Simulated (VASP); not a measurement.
Crystal: AlAs.

```
As Al
1.0
     0.00000    2.86765    2.86765
     2.86765    0.00000    2.86765
     2.86765    2.86765    0.00000
As Al
1 1
Direct
  0.75000 0.75000 0.75000
  0.00000 0.00000 0.00000
```

Base run:

| Property | Result |
| --- | --- |
| Program | VASP 6.6.1 |
| Functional | PBE |
| Dispersion | D3(BJ) |
| Potentials or basis | VASP PAW PBE potentials, release 64 (As, Al) |
| Cutoff | 500 eV |
| k mesh | 8 × 8 × 8 |
| Occupations | fermi-dirac, width 0.05 eV |
| Spin | no spin polarisation |

Its results: band gap on the k mesh 1.50 eV, indirect (least direct gap 1.75 eV); pressure -2.4 GPa.

Question: After a change of settings the same cell gave: band gap on the k mesh 1.72 eV, indirect (least direct gap 1.85 eV); pressure 7.4 GPa. Which change was it?
A. functional from PBE to RPBE; dispersion from D3(BJ) to D4
B. functional from PBE to PBE exchange alone; dispersion from D3(BJ) to none
C. functional from PBE to r2SCAN; dispersion from D3(BJ) to none; cutoff from 500 eV to 550 eV
D. functional from PBE to PBEsol; dispersion from D3(BJ) to none

Answer: B.

Cost: 5 timed runs behind this (inputs of 2 atoms) took 11 to 39 s of wall time each (median 26 s), on one MPI rank of various AMD EPYC and Intel Xeon processors. Of these: PBE+D3(BJ) single point, 11 s; RPBE+D4 single point, 39 s. Each time covers all that its run computed. The hosts were shared with other jobs.
